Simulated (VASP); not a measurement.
# Be3CdSe4 (P-4m2) in VASP: notebook

The runs below take Be3CdSe4 through single point, relaxation of cell and atoms, with PBE.

Program: VASP 6.6.1. These are calculated values, not measurements. Logs are shortened: lines on timing, memory, paths and dates and some standing lists are left out, and cuts for length are marked.

**1. The cell of the first run**

The structure is tetragonal, space group P-4m2 (No. 115). The conventional cell has a = 3.833 Å, b = 3.833 Å, c = 10.929 Å, α = 90.00°, β = 90.00°, γ = 90.00°. Within 3.0 Å of Be (site symmetry 2mm) lie 4 Se at 2.26 to 2.28 Å. Within 3.0 Å of Be (site symmetry -4m2) lie 4 Se at 2.28 Å. Within 3.5 Å of Cd (site symmetry -4m2) lie 4 Se at 2.63 Å. Within 3.0 Å of Se (site symmetry 2mm) lie 4 Be at 2.28 Å. Se (site symmetry 2mm) has 2 Be at 2.26 Å and 2 Cd at 2.63 Å within 3.0 Å.

**2. Single point, PBE**

File INCAR:

```
PREC = Accurate
ENCUT = 520
EDIFF = 1E-6
ISMEAR = 0
SIGMA = 0.15
LREAL = False
LASPH = True
NELM = 60
ALGO = Normal
ISIF = 2
LWAVE = False
LCHARG = False
GGA = PE
NBANDS = 31
```

File KPOINTS:

```
Automatic mesh
0
Gamma
  3 3 1
```

File POSCAR:

```
Be3CdSe4
1.0
    3.8330253077      0.0000000000      0.0000000000
    0.0000000000      3.8330253077      0.0000000000
    0.0000000000      0.0000000000     10.9285821591
Be Cd Se
3 1 4
Direct
    0.5000000000      0.5000000000      0.2743093315
    0.5000000000      0.5000000000      0.7256906685
    0.0000000000      0.0000000000      0.5000000000
    0.0000000000      0.0000000000      0.0000000000
    0.5000000000      0.0000000000      0.3876537584
    0.0000000000      0.5000000000      0.6123462416
    0.5000000000      0.0000000000      0.8346013831
    0.0000000000      0.5000000000      0.1653986169
```

Potentials or basis: VASP PAW PBE potentials, release 64 (Be, Cd, Se).

On the command line:

```
> cat potpaw_PBE.64/Be/POTCAR potpaw_PBE.64/Cd/POTCAR potpaw_PBE.64/Se/POTCAR > POTCAR
> mpirun -np 1 vasp_std > vasp.out
```

OUTCAR:

```text
PREC = Accurate
   ENCUT = 520
   EDIFF = 1E-6
   ISMEAR = 0
   LREAL = False
   LASPH = True
   NELM = 60
   ISIF = 2
   GGA = PE

 ion  position               nearest neighbor table
   1  0.500  0.500  0.274-   8 2.26   8 2.26   5 2.28   5 2.28
   2  0.500  0.500  0.726-   7 2.26   7 2.26   6 2.28   6 2.28
   3  0.000  0.000  0.500-   5 2.28   6 2.28   6 2.28   5 2.28
   4  0.000  0.000  0.000-   7 2.63   8 2.63   8 2.63   7 2.63
   5  0.500  0.000  0.388-   3 2.28   3 2.28   1 2.28   1 2.28
   6  0.000  0.500  0.612-   3 2.28   3 2.28   2 2.28   2 2.28
   7  0.500  0.000  0.835-   2 2.26   2 2.26   4 2.63   4 2.63
   8  0.000  0.500  0.165-   1 2.26   1 2.26   4 2.63   4 2.63

  LATTYP: Found a simple tetragonal cell.
 ALAT       =     3.8330253077
 C/A-ratio  =     2.8511635801

  Lattice vectors:

 A1 = (   3.8330253077,   0.0000000000,   0.0000000000)
 A2 = (   0.0000000000,   3.8330253077,   0.0000000000)
 A3 = (   0.0000000000,   0.0000000000,  10.9285821591)

Analysis of symmetry for initial positions (statically):
=====================================================================
 Subroutine PRICEL returns:
 Original cell was already a primitive cell.

 Routine SETGRP: Setting up the symmetry group for a
 simple tetragonal supercell.

 Subroutine GETGRP returns: Found  8 space group operations
 (whereof  8 operations were pure point group operations)
 out of a pool of 16 trial point group operations.

The static configuration has the point symmetry D_2d.

Analysis of symmetry for dynamics (positions and initial velocities):
=====================================================================
 Subroutine PRICEL returns:
 Original cell was already a primitive cell.

 Routine SETGRP: Setting up the symmetry group for a
 simple tetragonal supercell.

 Subroutine GETGRP returns: Found  8 space group operations
 (whereof  8 operations were pure point group operations)
 out of a pool of 16 trial point group operations.

The dynamic configuration has the point symmetry D_2d.

 Subroutine INISYM returns: Found  8 space group operations
 (whereof  8 operations are pure point group operations),
 and found     1 'primitive' translations

----------------------------------------------------------------------------------------

                                     Primitive cell

  volume of cell :     160.5636

  direct lattice vectors                    reciprocal lattice vectors
     3.833025308  0.000000000  0.000000000     0.260890529  0.000000000  0.000000000
     0.000000000  3.833025308  0.000000000     0.000000000  0.260890529  0.000000000
     0.000000000  0.000000000 10.928582159     0.000000000  0.000000000  0.091503178

  length of vectors
     3.833025308  3.833025308 10.928582159     0.260890529  0.260890529  0.091503178

  position of ions in fractional coordinates (direct lattice)
     0.500000000  0.500000000  0.274309331
     0.500000000  0.500000000  0.725690669
     0.000000000  0.000000000  0.500000000
     0.000000000  0.000000000  0.000000000
     0.500000000  0.000000000  0.387653758
     0.000000000  0.500000000  0.612346242
     0.500000000  0.000000000  0.834601383
     0.000000000  0.500000000  0.165398617

  ion indices of the primitive-cell ions
   primitive index   ion index
                 1           1
                 2           2
                 3           3
                 4           4
                 5           5
                 6           6
                 7           7
                 8           8

----------------------------------------------------------------------------------------

 KPOINTS: Automatic mesh

Automatic generation of k-mesh.
 Grid dimensions read from file:
 generate k-points for:    3    3    1

 Generating k-lattice:

  Cartesian coordinates                     Fractional coordinates (reciprocal lattice)
     0.086963510  0.000000000  0.000000000     0.333333333  0.000000000  0.000000000
     0.000000000  0.086963510  0.000000000     0.000000000  0.333333333  0.000000000
     0.000000000  0.000000000  0.091503178     0.000000000  0.000000000  1.000000000

  Length of vectors
     0.086963510  0.086963510  0.091503178

  Shift w.r.t. Gamma in fractional coordinates (k-lattice)
     0.000000000  0.000000000  0.000000000

 Subroutine IBZKPT returns following result:
 ===========================================

 Found      3 irreducible k-points:

 Following reciprocal coordinates:
            Coordinates               Weight
  0.000000  0.000000  0.000000      1.000000
  0.333333  0.000000  0.000000      4.000000
  0.333333  0.333333  0.000000      4.000000
   k-points           NKPTS =      3   k-points in BZ     NKDIM =      3   number of bands    NBANDS=     31
   number of dos      NEDOS =    301   number of ions     NIONS =      8
   total plane-waves  NPLWV =  75600
   dimension x,y,z NGX =    30 NGY =   30 NGZ =   84
   dimension x,y,z NGXF=    60 NGYF=   60 NGZF=  168
   ions per type =               3   1   4
   NGX,Y,Z   is equivalent  to a cutoff of  13.01, 13.01, 12.78 a.u.
   NGXF,Y,Z  is equivalent  to a cutoff of  26.02, 26.02, 25.56 a.u.
 SYSTEM =  unknown system
   PREC   = accura    normal or accurate (medium, high low for compatibility)
   ISTART =      0    job   : 0-new  1-cont  2-samecut
   ICHARG =      2    charge: 1-file 2-atom 10-const
   ISPIN  =      1    spin polarized calculation?
   LNONCOLLINEAR =      F non collinear calculations
   LSORBIT =      F    spin-orbit coupling
   LASPH  =      T    aspherical Exc in radial PAW
   ENCUT  =  520.0 eV  38.22 Ry    6.18 a.u.   7.13  7.13 20.32*2*pi/ulx,y,z
   NELM   =     60;   NELMIN=  2; NELMDL= -5     # of ELM steps
   EDIFF  = 0.1E-05   stopping-criterion for ELM
   LREAL  =      F    real-space projection
   EDIFFG = 0.1E-04   stopping-criterion for IOM
   NSW    =      0    number of steps for IOM
   IBRION =     -1    ionic relax: 0-MD 1-quasi-New 2-CG
   NFREE  =      0    steps in history (QN), initial steepest desc. (CG)
   ISIF   =      2    stress and relaxation
   ISYM   =      2    0-nonsym 1-usesym 2-fastsym
   POTIM  = 0.5000    time-step for ionic-motion
   TEBEG  =    0.0;   TEEND  =   0.0 temperature during run
   PSTRESS=    0.0 pullay stress
   NELECT =      42.0000    total number of electrons
   NUPDOWN=      -1.0000    fix difference up-down
   EMIN   =  10.00;   EMAX   =-10.00  energy-range for DOS
   EFERMI =   0.00;   METHOD = LEGACY
   ISMEAR =     0;   SIGMA  =   0.15  broadening in eV -4-tet -1-fermi 0-gaus
   EFERMI_NEDOS =   21; number of points for ismear=-14 and -15
   IALGO  =     38    algorithm
   IMIX   =      4    mixing-type and parameters
     AMIX     =   0.40;   BMIX     =  1.00
     AMIX_MAG =   1.60;   BMIX_MAG =  1.00
  volume/ion in A,a.u.               =      20.07       135.44
  Fermi-wavevector in a.u.,A,eV,Ry     =   1.046989  1.978523 14.914521  1.096186
  Thomas-Fermi vector in A             =   2.181851
   LORBIT       =      0    0 simple, 1 ext, 2 COOP (PROOUT), +10 PAW based schemes
   GGA     = PE    functional components
   LHFCALC =     F    Hartree Fock is set to
   AEXX    =    0.0000 exact exchange contribution
   IVDW    =     0    specifies the selected vdW correction
   LEPSILON=     F    determine dielectric tensor
   LRPA    =     F    only Hartree local field effects (RPA)
 non-spin polarized calculation
 Gauss-broadening in eV      SIGMA  =   0.15
  energy-cutoff  :      520.00
  volume of cell :      160.56
 maximum number of plane-waves:      4338
 NGX is ok and might be reduce to    30

 number of electron      41.9999998 magnetization

 Free energy of the ion-electron system (eV)
  ---------------------------------------------------
  ext. energy  EPLUGINS =         0.00000000
  ---------------------------------------------------
  free energy    TOTEN  =       -31.32809333 eV

  energy without entropy =      -31.32809333  energy(sigma->0) =      -31.32809333

 E-fermi :   3.3760     XC(G=0):  -9.2209

 val. band max:        2.6491072944   @ k =   0.0000   0.0000   0.0000
 cond. band min:       4.8574768752   @ k =   0.0000   0.0000   0.0000
 fundamental gap:      2.2083695808
 Fermi energy:         3.3759620722

 k-point     1 :       0.0000    0.0000    0.0000
  band No.  band energies     occupation
      1     -10.9110      2.00000
      2     -10.4044      2.00000
      3     -10.0065      2.00000
      4      -9.3601      2.00000
      5      -5.4927      2.00000
      6      -5.4271      2.00000
      7      -5.4271      2.00000
      8      -5.3239      2.00000
      9      -5.1882      2.00000
     10      -2.2911      2.00000
     11      -0.5673      2.00000
     12      -0.2930      2.00000
     13      -0.2865      2.00000
     14      -0.2865      2.00000
     15       0.5402      2.00000
     16       0.5402      2.00000
     17       1.3135      2.00000
     18       1.3135      2.00000
     19       2.2335      2.00000
     20       2.6491      2.00000
     21       2.6491      2.00000
     22       4.8575      0.00000
     23       5.1108      0.00000
     24       5.8457      0.00000
     25       6.4007      0.00000
     26       6.5172      0.00000
     27       7.4224      0.00000
     28       7.8335      0.00000
     29       7.8335      0.00000
     30       8.0278      0.00000
     31       8.0841      0.00000

 k-point     2 :       0.3333    0.0000    0.0000
  band No.  band energies     occupation
      1     -10.3685      2.00000
      2     -10.0554      2.00000
      3      -9.8205      2.00000
      4      -9.5176      2.00000
      5      -5.4842      2.00000
      6      -5.4068      2.00000
      7      -5.2973      2.00000
      8      -5.2569      2.00000
      9      -5.1814      2.00000
     10      -2.4107      2.00000
     11      -2.1916      2.00000
     12      -1.8223      2.00000
     13      -1.0840      2.00000
     14      -0.4399      2.00000
     15       0.3577      2.00000
     16       0.8138      2.00000
     17       0.8686      2.00000
     18       1.3200      2.00000
     19       1.3549      2.00000
     20       1.5971      2.00000
     21       2.4394      2.00000
     22       5.6562      0.00000
     23       6.1926      0.00000
     24       6.4735      0.00000
     25       6.9307      0.00000
     26       7.4209      0.00000
     27       8.3076      0.00000
     28       8.4069      0.00000
     29       8.6992      0.00000
     30       9.2708      0.00000
     31       9.3758      0.00000

 k-point     3 :       0.3333    0.3333    0.0000
  band No.  band energies     occupation
      1      -9.9406      2.00000
      2      -9.7658      2.00000
      3      -9.6293      2.00000
      4      -9.4654      2.00000
      5      -5.4031      2.00000
      6      -5.3641      2.00000
      7      -5.3171      2.00000
      8      -5.1857      2.00000
      9      -5.1527      2.00000
     10      -2.0770      2.00000
     11      -1.9147      2.00000
     12      -1.9037      2.00000
     13      -1.3064      2.00000
     14      -0.9927      2.00000
     15      -0.7878      2.00000
     16      -0.3490      2.00000
     17      -0.2016      2.00000
     18       0.6043      2.00000
     19       0.7700      2.00000
     20       0.8800      2.00000
     21       1.1954      2.00000
     22       5.5883      0.00000
     23       6.1566      0.00000
     24       6.8953      0.00000
     25       7.4074      0.00000
     26       7.6860      0.00000
     27       8.2297      0.00000
     28       9.0649      0.00000
     29       9.2594      0.00000
     30       9.8777      0.00000
     31      10.1296      0.00000

------------------------ aborting loop because EDIFF is reached ----------------------------------------

  FORCE on cell =-STRESS in cart. coord.  units (eV):
  Direction    XX          YY          ZZ          XY          YZ          ZX
  --------------------------------------------------------------------------------------
  -------------------------------------------------------------------------------------
  Total        0.3504237      0.3504237      0.2821466      0.0000000      0.0000000      0.0000000
  in kB        3.4966881      3.4966881      2.8153880      0.0000000      0.0000000      0.0000000
  external PRESSURE =       3.2695881 kB  Pullay stress =       0.0000000 kB

 VOLUME and BASIS-vectors are now :
 -----------------------------------------------------------------------------
  energy-cutoff  :      520.00
  volume of cell :      160.56
      direct lattice vectors                 reciprocal lattice vectors
     3.833025308  0.000000000  0.000000000     0.260890529  0.000000000  0.000000000
     0.000000000  3.833025308  0.000000000     0.000000000  0.260890529  0.000000000
     0.000000000  0.000000000 10.928582159     0.000000000  0.000000000  0.091503178

 POSITION                                       TOTAL-FORCE (eV/Angst)
 -----------------------------------------------------------------------------------
      1.91651      1.91651      2.99781        -0.000000      0.000000      0.006184
      1.91651      1.91651      7.93077        -0.000000     -0.000000     -0.006184
      0.00000      0.00000      5.46429        -0.000000     -0.000000      0.000000
      0.00000      0.00000      0.00000         0.000000     -0.000000      0.000000
      1.91651      0.00000      4.23651        -0.000000     -0.000000     -0.009842
      0.00000      1.91651      6.69208         0.000000     -0.000000      0.009842
      1.91651      0.00000      9.12101        -0.000000     -0.000000     -0.048439
      0.00000      1.91651      1.80757        -0.000000     -0.000000      0.048439
 -----------------------------------------------------------------------------------
    total drift:                                0.000000     -0.000000     -0.000000

  FREE ENERGIE OF THE ION-ELECTRON SYSTEM (eV)
  ---------------------------------------------------
  free  energy   TOTEN  =       -31.3280933266 eV

  energy  without entropy=      -31.3280933266  energy(sigma->0) =      -31.32809333
```

Run time: 33 s. Hardware: 1 thread of Intel Xeon Platinum 8259CL at 2.50GHz (Skylake/Cascade Lake), shared host; peak memory 0.24 GiB.

What came out:

```yaml
Free_energy: -31.3281 eV
Pressure: 0.3 GPa
Largest_force: 0.048 eV/Å
Band_gap_on_the_k_mesh: 2.21 eV
```

Forces in eV/Å, atoms in the order of the input:
```
Be   0.000  0.000  0.006
Be   0.000  0.000 -0.006
Be   0.000  0.000  0.000
Cd   0.000  0.000  0.000
Se   0.000  0.000 -0.010
Se   0.000  0.000  0.010
Se   0.000  0.000 -0.048
Se   0.000  0.000  0.048
```

Caveat: the k points lie up to 0.57 Å⁻¹ apart.

**3. Relaxation of cell and atoms, PBE**

This run uses another cell than the first one, of 18.94 Å³/atom.

File INCAR:

```
SYSTEM = Be3CdSe4
PREC = Accurate ; ENCUT = 600
EDIFF = 1E-7 ; ISMEAR = 0
SIGMA = 0.15 ; LREAL = .FALSE.
LASPH = .TRUE. ; NELM = 60
ALGO = Normal ; ISIF = 3
LWAVE = .FALSE. ; LCHARG = .FALSE.
GGA = PE ; IBRION = 2
NSW = 36 ; EDIFFG = -0.08
```

File KPOINTS:

```
regular mesh
0
G
  3 3 1
  0 0 0
```

File POSCAR:

```
Be3CdSe4
1.0
    3.7700000000      0.0000000000      0.0000000000
    0.0000000000      3.7700000000      0.0000000000
    0.0000000000      0.0000000000     10.6600000000
Be Cd Se
3 1 4
Direct
    0.5000000000      0.5000000000      0.2600000000
    0.5000000000      0.5000000000      0.7400000000
    0.0000000000      0.0000000000      0.5000000000
    0.0000000000      0.0000000000      0.0000000000
    0.5000000000      0.0000000000      0.3800000000
    0.0000000000      0.5000000000      0.6200000000
    0.5000000000      0.0000000000      0.8600000000
    0.0000000000      0.5000000000      0.1400000000
```

Potentials or basis: VASP PAW PBE potentials, release 64 (Be, Cd, Se).

On the command line:

```
> cat potpaw_PBE.64/Be/POTCAR potpaw_PBE.64/Cd/POTCAR potpaw_PBE.64/Se/POTCAR > POTCAR
> mpirun -np 1 vasp_std > vasp.out
```

It took 3.3 min on 1 thread of Intel Xeon Platinum 8259CL at 2.50GHz (Skylake/Cascade Lake), shared host; peak memory 0.28 GiB.

It converged, with:

* Free energy: -31.3270 eV
* Relaxed volume: 20.07 Å³/atom
* Relaxed cell: a = 3.835 Å, b = 3.835 Å, c = 10.917 Å, α = 90.00°, β = 90.00°, γ = 90.00°
* Space group after relaxing (to 0.1 Å): P-4m2 (No. 115)
* Energy gained by relaxing: 124.9 meV/atom
* Ionic steps: 8
* Pressure after relaxing: 0.3 GPa
* Largest force after relaxing: 0.049 eV/Å
* Band gap on the k mesh: 2.20 eV

Forces on the atoms (eV/Å):
```
Be   0.000  0.000 -0.026
Be   0.000  0.000  0.026
Be   0.000  0.000  0.000
Cd   0.000  0.000  0.000
Se   0.000  0.000  0.049
Se   0.000  0.000 -0.049
Se   0.000  0.000  0.005
Se   0.000  0.000 -0.005
```

The path:
| step | energy change (eV) | largest force (eV/Å) | pressure (GPa) | volume (Å³) |
| --- | --- | --- | --- | --- |
| 1 | 0.0000 | 3.2027 | 7.56 | 151.51 |
| 2 | -0.7212 | 0.5323 | -3.20 | 171.96 |
| 3 | -0.7447 | 0.8171 | -1.91 | 168.43 |
| 4 | -0.8640 | 0.5057 | -0.75 | 164.38 |
| 5 | -0.9123 | 0.5675 | 0.84 | 159.81 |
| 6 | -0.9618 | 0.3423 | 0.28 | 160.84 |
| 7 | -0.9900 | 0.2548 | -0.45 | 162.38 |
| 8 | -0.9994 | 0.0486 | 0.29 | 160.58 |

Final structure:
```yaml
crystal:
  lattice:
    - [3.83529, 0.00000, 0.00000]
    - [0.00000, 3.83529, 0.00000]
    - [0.00000, 0.00000, 10.91706]
  atoms:
    - { symbol: Be, position: [0.50000, 0.50000, 0.27483] }
    - { symbol: Be, position: [0.50000, 0.50000, 0.72517] }
    - { symbol: Be, position: [0.00000, 0.00000, 0.50000] }
    - { symbol: Cd, position: [0.00000, 0.00000, 0.00000] }
    - { symbol: Se, position: [0.50000, 0.00000, 0.38740] }
    - { symbol: Se, position: [0.00000, 0.50000, 0.61260] }
    - { symbol: Se, position: [0.50000, 0.00000, 0.83395] }
    - { symbol: Se, position: [0.00000, 0.50000, 0.16606] }
```

Levels at points of the mesh, in eV from the valence-band top:
| k point | band 17 | band 18 | band 19 | band 20 | band 21 | band 22 | band 23 | band 24 | band 25 | band 26 |
| --- | --- | --- | --- | --- | --- | --- | --- | --- | --- | --- |
| (0.00, 0.00, 0.00) | -1.33 | -1.33 | -0.42 | 0.00 | 0.00 | 2.20 | 2.46 | 3.18 | 3.74 | 3.86 |

Caveat: the k points lie up to 0.58 Å⁻¹ apart in the final cell; the relaxation stopped at a loose force limit of 0.08 eV/Å, so its end isn't a converged minimum.
